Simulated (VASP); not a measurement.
## CsBr: single point with PBE

CsBr:

```
Cs Br
1.0
     4.48646    0.00561    0.04286
     0.00561    4.52739    0.00561
     0.04286    0.00561    4.48646
Cs Br
1 1
Direct
  0.02475 0.00000 0.97525
  0.47525 0.50000 0.52475
```

This cell differs from its parent crystal: strained and its atoms moved.

```json
{
  "Program": "VASP 6.6.1",
  "Task": "single point",
  "Functional": "PBE",
  "Potentials or basis": "VASP PAW PBE potentials, release 64 (Cs_sv, Br)",
  "Cutoff": "500 eV",
  "k mesh": "6 × 6 × 6",
  "Occupations": "gaussian, width 0.02 eV",
  "Spin": "no spin polarisation",
  "Dipole correction": "no",
  "Further INCAR settings": "ALGO = Normal; EDIFF = 1e-06; NBANDS = 15"
}
```

The pressure is -0.5 GPa. The largest force is 0.141 eV/Å and the band gap on the k mesh is 4.02 eV (least direct gap 4.05 eV).

Forces in eV/Å, atoms in the order of the input:
```
Cs  -0.100  0.000  0.100
Br   0.100  0.000 -0.100
```

Stress tensor (GPa, compression positive):
```
-0.41  0.00 -0.27
 0.00 -0.55  0.00
-0.27  0.00 -0.41
```

Levels at points of the mesh, in eV from the valence-band top:
| k point | band 5 | band 6 | band 7 | band 8 | band 9 | band 10 | band 11 | band 12 |
| --- | --- | --- | --- | --- | --- | --- | --- | --- |
| (0.00, 0.00, 0.00) | -6.63 | -0.06 | -0.05 | -0.03 | 4.02 | 5.05 | 5.13 | 8.58 |
| (0.50, 0.00, 0.00) | -6.58 | -1.05 | -0.18 | -0.12 | 5.83 | 6.63 | 6.98 | 7.88 |
| (0.00, 0.50, 0.00) | -6.58 | -1.04 | -0.16 | -0.10 | 5.80 | 6.52 | 6.90 | 7.64 |
| (0.50, 0.50, 0.00) | -6.54 | -0.53 | -0.52 | 0.00 | 5.17 | 5.45 | 7.10 | 7.16 |
| (0.50, 0.00, 0.50) | -6.54 | -0.54 | -0.53 | -0.04 | 5.22 | 5.35 | 7.01 | 7.10 |
| (0.50, 0.50, 0.50) | -6.91 | -0.88 | -0.86 | -0.85 | 7.38 | 7.51 | 7.64 | 8.42 |

Run time: 120 s on 1 thread of AMD EPYC 7R43 64-Core Processor (Zen 3), with other jobs on the host, peak memory 0.22 GiB.

Caveat: the cell differs from its parent crystal (strained and its atoms moved); spin-orbit coupling is left out, which moves the levels of the heavy elements. A k mesh can miss the band edges.
